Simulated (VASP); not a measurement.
Here is a VASP 6.6.1 calculation.

The input INCAR:

```
ALGO     = Normal         # electronic algorithm
EDIFF    = 1E-8           # SCF threshold, eV
ENCUT    = 750            # plane-wave cutoff, eV
GGA      = PS             # functional
GGA_COMPAT= F            
IBRION   = 6              # ionic algorithm
ISIF     = 3              # what is computed and relaxed
ISMEAR   = 0              # smearing method
LASPH    = T              # aspherical terms in the spheres
LCHARG   = F              # write CHGCAR
LREAL    = F              # projectors in reciprocal space
LWAVE    = F              # write WAVECAR
NBANDS   = 13             # bands
NELM     = 120            # most SCF steps
NFREE    = 2            
NSW      = 1              # ionic steps
POTIM    = 0.015          # step
PREC     = Accurate       # precision mode
SIGMA    = 0.01           # smearing width, eV
```

KPOINTS

```
k-points
0
Gamma
  6 6 6
```

File POSCAR:

```
Li2Se
1.0
    0.0000000000      2.8805389543      2.8805389543
    2.8805389543      0.0000000000      2.8805389543
    2.8805389543      2.8805389543      0.0000000000
Li Se
2 1
Direct
    0.2500000000      0.2500000000      0.2500000000
    0.7500000000      0.7500000000      0.7500000000
    0.0000000000      0.0000000000      0.0000000000
```

Potentials or basis: VASP PAW PBE potentials, release 64 (Li_sv, Se).

The run is started by

```bash
$ cat potpaw_PBE.64/Li_sv/POTCAR potpaw_PBE.64/Se/POTCAR > POTCAR
$ mpirun -np 1 vasp_std > vasp.out
```

Task: Estimate the elastic constants C11, C12, C44.

Result: 86, 33, 34 GPa.

Task: What does it give for the Voigt bulk modulus?

Result: 51 GPa.

Task: What does it give for the highest phonon frequency at Γ, LO-TO splitting left out?

Result: 396 cm⁻¹.

Clamped-ion elastic tensor (GPa):
```
86 33 33  0  0  0
33 86 33  0  0  0
33 33 86  0  0  0
 0  0  0 45  0  0
 0  0  0  0 45  0
 0  0  0  0  0 45
```

Pressure term: the cell is under a pressure of 4.0 GPa, the mean of the first three numbers on the first "in kB" line of OUTCAR. With IBRION = 6, VASP's tables follow a convention in which the nine constants of the upper-left block (C11, C12, …, C33) lack the cell's pressure, while stability, moduli and sound speeds follow from the slopes of stress against strain, which include it. So 4.0 GPa was added to those nine, and the others, such as C44, are unchanged. That makes C11 86 GPa in place of 82, and the Voigt bulk modulus 51 GPa in place of 47.

Caveat: the cell is under stress, which shifts elastic constants; the PAW data sets were made with another functional, which shifts forces and pressure a little.

Cost: the PBEsol elastic-constant run behind this (3 atoms in its input) took 10 min of wall time on one MPI rank of Intel Xeon Platinum 8259CL (Skylake/Cascade Lake). The host was shared with other jobs, which can slow a run.
